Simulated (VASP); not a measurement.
Crystal: Ga2PN.

```
CELL_PARAMETERS angstrom
-2.06040 2.06040 3.61451
2.06040 -2.06040 3.61451
2.06040 2.06040 -3.61451
ATOMIC_POSITIONS crystal
Ga 0.25000 0.75000 0.50000
Ga 0.75000 0.25000 0.50000
P 0.50000 0.50000 0.00000
N 0.00000 0.00000 0.00000
```

| Quantity | Value |
| --- | --- |
| Program | VASP 6.6.1 |
| Task | relaxation of cell and atoms |
| Functional | PBE |
| Potentials or basis | VASP PAW PBE potentials, release 64 (Ga_d, P, N) |
| Cutoff | 600 eV |
| k mesh | 6 × 6 × 6 |
| Occupations | gaussian, width 0.1 eV |
| Spin | no spin polarisation |

At the start: pressure -5.7 GPa; volume 15.34 Å³/atom.

How do energy, volume and symmetry change on relaxing?

Over 8 steps the energy falls by 89.7 meV/atom and the volume is 13.81 Å³/atom (-10.0 %); space group I4/mmm (No. 139, to 0.05 Å).

Step by step:
```csv
step,energy change (eV),largest force (eV/Å),pressure (GPa),volume (Å³)
1,0.0000,0.0000,-5.74,61.38
2,-0.1988,0.0000,-0.89,56.59
3,-0.2395,0.0000,2.42,54.37
4,-0.2423,0.0000,3.98,53.53
5,-0.3315,0.0000,4.10,53.08
6,-0.3315,0.0000,4.15,53.05
7,-0.3550,0.0000,-1.35,56.09
8,-0.3587,0.0000,-0.01,55.23
```

Final structure:
```
Ga P N
1.0
    -2.09326    2.09326    3.15137
     2.09326   -2.09326    3.15137
     2.09326    2.09326   -3.15137
Ga P N
2 1 1
Direct
  0.25000 0.75000 0.50000
  0.75000 0.25000 0.50000
  0.50000 0.50000 0.00000
  0.00000 0.00000 0.00000
```

Cost: the PBE cell relaxation behind this (4 atoms in its input) took 6.1 min of wall time on one MPI rank of Intel Xeon Platinum 8488C (Sapphire Rapids). Launch command: `mpirun -np 1 vasp_std > vasp.out`. The host was shared with other jobs.
